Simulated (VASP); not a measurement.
# NbC (Fm-3m) in VASP: further runs, part 2 of 2

VASP 6.6.1. Earlier steps stand in the parts before.

### 5 Single point, PBE

This run uses another cell than the first one, of 11.16 Å³/atom.

File INCAR:

```
SYSTEM = NbC
  ALGO = Normal
  EDIFF = 1E-6
  ENCUT = 600
  GGA = PE
  GGA_COMPAT = .FALSE.
  ISIF = 2
  ISMEAR = 0
  LASPH = .TRUE.
  LCHARG = .TRUE.
  LELF = .TRUE.
  LREAL = .FALSE.
  LVHAR = .TRUE.
  LWAVE = .FALSE.
  NBANDS = 16
  NELM = 120
  PREC = Accurate
  SIGMA = 0.03
```

File KPOINTS:

```
k-points
0
G
  10 10 10
  0 0 0
```

File POSCAR:

```
NbC
1.0
    0.0000000000      2.2345500000      2.2345500000
    2.2345500000      0.0000000000      2.2345500000
    2.2345500000      2.2345500000      0.0000000000
Nb C
1 1
Direct
    0.0000000000      0.0000000000      0.0000000000
    0.5000000000      0.5000000000      0.5000000000
```

The run is started by

```console
> cat potpaw_PBE.64/Nb_sv/POTCAR potpaw_PBE.64/C/POTCAR > POTCAR
> mpirun -np 1 vasp_std > vasp.out
```

It took 24 s on 1 thread of Intel Xeon Platinum 8375C at 2.90GHz (Ice Lake), shared host; peak memory 0.16 GiB.

The run converged. Its results:

| Quantity | Value |
| --- | --- |
| Free energy | -20.5550 eV |
| Pressure | 2.5 GPa |
| Band gap on the k mesh | zero (an odd number of electrons rules out a gap without spin polarisation) |

Levels at points of the mesh, in eV from the Fermi level:
| k point | band 6 | band 7 | band 8 | band 9 | band 10 | band 11 | band 12 | band 13 |
| --- | --- | --- | --- | --- | --- | --- | --- | --- |
| (0.00, 0.00, 0.00) | -1.16 | -1.16 | -1.16 | -0.07 | -0.07 | -0.07 | 0.50 | 0.50 |
| (0.50, 0.00, 0.00) | -7.41 | -4.97 | -4.97 | 2.29 | 2.29 | 3.72 | 5.94 | 9.08 |
| (0.50, 0.50, 0.00) | -4.02 | -3.70 | -1.16 | -1.16 | 2.14 | 3.38 | 3.38 | 6.62 |

### 6 Relaxation of cell and atoms, PBEsol+D3(BJ)

This run uses another cell than the first one, of 11.16 Å³/atom.

File INCAR:

```
PREC = Accurate
ENCUT = 600
EDIFF = 1E-7
ISMEAR = -1
SIGMA = 0.05
LREAL = F
LASPH = T
NELM = 120
ALGO = Normal
ISIF = 3
LWAVE = F
LCHARG = F
GGA = PS
IVDW = 12
IBRION = 2
NSW = 60
EDIFFG = -0.01
GGA_COMPAT = F
NELMIN = 4
```

File KPOINTS:

```
regular mesh
0
Gamma
  10 10 10
```

POSCAR is that of step 5.

Potentials or basis: VASP PAW PBE potentials, release 64 (Nb_sv, C).

The run is started by

```console
> cat potpaw_PBE.64/Nb_sv/POTCAR potpaw_PBE.64/C/POTCAR > POTCAR
> mpirun -np 1 vasp_std > vasp.out
```

OUTCAR:

```text
PREC = Accurate
   ENCUT = 600
   EDIFF = 1E-7
   ISMEAR = -1
   LREAL = F
   LASPH = T
   NELM = 120
   ISIF = 3
   GGA = PS
   IVDW = 12
   IBRION = 2
   NSW = 60
   EDIFFG = -0.01
   NELMIN = 4
 IVDW          = 12

 ion  position               nearest neighbor table
   1  0.000  0.000  0.000-   2 2.23   2 2.23   2 2.23   2 2.23   2 2.23   2 2.23
   2  0.500  0.500  0.500-   1 2.23   1 2.23   1 2.23   1 2.23   1 2.23   1 2.23

  LATTYP: Found a face centered cubic cell.
 ALAT       =     4.4691000000

  Lattice vectors:

 A1 = (   0.0000000000,   2.2345500000,   2.2345500000)
 A2 = (   2.2345500000,   0.0000000000,   2.2345500000)
 A3 = (   2.2345500000,   2.2345500000,   0.0000000000)

Analysis of symmetry for initial positions (statically):
=====================================================================
 Subroutine PRICEL returns:
 Original cell was already a primitive cell.

 Routine SETGRP: Setting up the symmetry group for a
 face centered cubic supercell.

 Subroutine GETGRP returns: Found 48 space group operations
 (whereof 48 operations were pure point group operations)
 out of a pool of 48 trial point group operations.

The static configuration has the point symmetry O_h .

Analysis of symmetry for dynamics (positions and initial velocities):
=====================================================================
 Subroutine PRICEL returns:
 Original cell was already a primitive cell.

[... 153 lines left out ...]
  ---------------------------------------------------
  free energy    TOTEN  =       -21.86712344 eV

  energy without entropy =      -21.86425068  energy(sigma->0) =      -21.86568706

------------------------ aborting loop because EDIFF is reached ----------------------------------------

 Edisp (eV)   -0.92300

 E8    (eV) :    -0.6203
[... 111 lines left out ...]
--------------------------------------- Ionic step        4  -------------------------------------------

 number of electron      17.0000000 magnetization

 Free energy of the ion-electron system (eV)
  ---------------------------------------------------
  ext. energy  EPLUGINS =         0.00000000
  ---------------------------------------------------
  free energy    TOTEN  =       -21.86154774 eV

  energy without entropy =      -21.85882122  energy(sigma->0) =      -21.86018448

 E-fermi :  12.9352     XC(G=0): -13.4189

 val. band max:       12.8323501725   @ k =  -0.4000   0.4000   0.1000
 cond. band min:      13.0927399174   @ k =  -0.2000   0.2000   0.0000
 fundamental gap:      0.2603897449
 Fermi energy:        12.9352436745

 k-point     1 :       0.0000    0.0000    0.0000
  band No.  band energies     occupation
      1     -42.5758      2.00000
      2     -18.2810      2.00000
      3     -18.2810      2.00000
      4     -18.2810      2.00000
      5      -0.6117      2.00000
      6      11.6044      2.00000
      7      11.6044      2.00000
      8      11.6044      2.00000
      9      12.7790      1.91588
     10      12.7790      1.91588
     11      12.7790      1.91588
     12      13.3814      0.00027
[... 331 lines left out ...]
 k-point    24 :       0.4000    0.3000    0.0000
  band No.  band energies     occupation
      1     -42.4392      2.00000
      2     -18.9848      2.00000
      3     -18.5630      2.00000
      4     -18.5328      2.00000
      5       1.1658      2.00000
      6       7.6899      2.00000
      7       8.8666      2.00000
      8      10.5890      2.00000
      9      11.4454      2.00000
     10      15.2976      0.00000
     11      16.6053      0.00000
     12      16.8408      0.00000

 [... further k-points ...]

------------------------ aborting loop because EDIFF is reached ----------------------------------------

 Edisp (eV)   -0.95779

 E8    (eV) :    -0.6437
[... 25 lines left out ...]
  FREE ENERGIE OF THE ION-ELECTRON SYSTEM (eV)
  ---------------------------------------------------
  free  energy   TOTEN  =       -22.8193345249 eV

  energy  without entropy=      -22.8166080074  energy(sigma->0) =      -22.81797127

 reached required accuracy - stopping structural energy minimisation
```

Run time: 61 s. Hardware: 1 thread of Intel Xeon Platinum 8375C at 2.90GHz (Ice Lake), shared host; peak memory 0.18 GiB.

What came out:

```yaml
Free_energy: -22.8193 eV
Relaxed_volume: 10.76 Å³/atom
Relaxed_cell: a = 3.122 Å, b = 3.122 Å, c = 3.122 Å, α = 60.00°, β = 60.00°, γ = 60.00°
Space_group_after_relaxing_to_0.1_Å: Fm-3m (No. 225)
Energy_gained_by_relaxing: 14.6 meV/atom
Ionic_steps: 4
Pressure_after_relaxing: 0.0 GPa
Band_gap_on_the_k_mesh: zero (an odd number of electrons rules out a gap without spin polarisation)
Dispersion_energy_per_atom: -0.479 eV
```

The path:
```
step  energy change (eV)  largest force (eV/Å)  pressure (GPa)  volume (Å³)
   1              0.0000                0.0000          -11.36        22.32
   2              0.1255                0.0000           32.00        19.86
   3             -0.0292                0.0000           -0.34        21.54
   4             -0.0292                0.0000           -0.03        21.52
```

Final structure:
```yaml
crystal:
  lattice:
    - [0.00000, 2.20768, 2.20768]
    - [2.20768, 0.00000, 2.20768]
    - [2.20768, 2.20768, 0.00000]
  atoms:
    - { symbol: Nb, position: [0.00000, 0.00000, 0.00000] }
    - { symbol: C, position: [0.50000, 0.50000, 0.50000] }
```

Caveat: the PAW data sets were made with another functional, which shifts forces and pressure a little.

### 7 Relaxation of cell and atoms, PBEsol+D4

This run uses another cell than the first one, of 11.16 Å³/atom.

File INCAR:

```
SYSTEM = NbC
PREC = Accurate
ENCUT = 600
EDIFF = 1E-7
ISMEAR = -1
SIGMA = 0.05
LREAL = .False.
LASPH = .True.
NELM = 120
ALGO = Normal
ISIF = 3
LWAVE = .False.
LCHARG = .False.
GGA = PS
IVDW = 13
IBRION = 2
NSW = 60
EDIFFG = -0.01
GGA_COMPAT = .False.
NELMIN = 4
```

File KPOINTS:

```
Automatic mesh
0
Gamma
  10 10 10
  0 0 0
```

POSCAR is that of step 6.

The run is started by

```console
> cat potpaw_PBE.64/Nb_sv/POTCAR potpaw_PBE.64/C/POTCAR > POTCAR
> mpirun -np 1 vasp_std > vasp.out
```

Run time: 48 s. Hardware: 1 thread of Intel Xeon Platinum 8375C at 2.90GHz (Ice Lake), shared host; peak memory 0.18 GiB.

Results (log left out):

* Free energy: -22.2659 eV
* Relaxed volume: 10.90 Å³/atom
* Relaxed cell: a = 3.135 Å, b = 3.135 Å, c = 3.135 Å, α = 60.00°, β = 60.00°, γ = 60.00°
* Space group after relaxing (to 0.1 Å): Fm-3m (No. 225)
* Energy gained by relaxing: 6.3 meV/atom
* Ionic steps: 3
* Pressure after relaxing: -0.1 GPa
* Band gap on the k mesh: zero (an odd number of electrons rules out a gap without spin polarisation)
* Dispersion energy per atom: -0.198 eV

Step by step:
```csv
step,energy change (eV),largest force (eV/Å),pressure (GPa),volume (Å³)
1,0.0000,0.0000,-7.49,22.32
2,0.0508,0.0000,19.15,20.67
3,-0.0127,0.0000,-0.14,21.79
```

Final structure:
```
Nb C
1.0
     0.00000    2.21700    2.21700
     2.21700    0.00000    2.21700
     2.21700    2.21700    0.00000
Nb C
1 1
Direct
  0.00000 0.00000 0.00000
  0.50000 0.50000 0.50000
```

Levels at points of the mesh, in eV from the Fermi level:
| k point | band 6 | band 7 | band 8 | band 9 | band 10 | band 11 | band 12 |
| --- | --- | --- | --- | --- | --- | --- | --- |
| (0.00, 0.00, 0.00) | -1.31 | -1.31 | -1.31 | -0.15 | -0.15 | -0.15 | 0.43 |
| (0.50, 0.00, 0.00) | -7.67 | -5.18 | -5.18 | 2.30 | 2.30 | 3.78 | 5.87 |
| (0.50, 0.50, 0.00) | -4.29 | -3.78 | -1.23 | -1.23 | 2.15 | 3.45 | 3.45 |

Caveat: the PAW data sets were made with another functional, which shifts forces and pressure a little.

### 8 The runs side by side

| task | level | cell | smearing | gap on the mesh (eV) | pressure (GPa) | relaxed volume (Å³/atom) |
| --- | --- | --- | --- | --- | --- | --- |
| single point | BLYP+D3(BJ) | a = 3.150 Å, angles 60.0°, 2 atoms | fermi-dirac 0.05 eV | none | 0.0 | - |
| single point | BLYP+D4 | a = 3.173 Å, angles 60.0°, 2 atoms | fermi-dirac 0.05 eV | none | 0.0 | - |
| single point | PBE | a = 3.160 Å, angles 60.0°, 2 atoms | gaussian 0.029 eV | none | 2.5 | - |
| single point | PBE | a = 3.160 Å, angles 60.0°, 2 atoms | gaussian 0.03 eV | none | 2.5 | - |
| relaxation of cell and atoms | PBEsol+D3(BJ) | relaxed from a = 3.160 Å, angles 60.0°, 2 atoms | fermi-dirac 0.05 eV | none | 0.0 | 10.76 |
| relaxation of cell and atoms | PBEsol+D4 | relaxed from a = 3.160 Å, angles 60.0°, 2 atoms | fermi-dirac 0.05 eV | none | -0.1 | 10.90 |

Alike in all rows: potentials or basis VASP PAW PBE potentials, release 64 (Nb_sv, C); no spin polarisation; k mesh 10 × 10 × 10; cutoff (eV) 600.

Caveats: the PAW data sets were made with another functional, which shifts forces and pressure a little (at least some runs).

Total energies depend on the potentials used, so only differences within one code and one set of settings carry meaning.
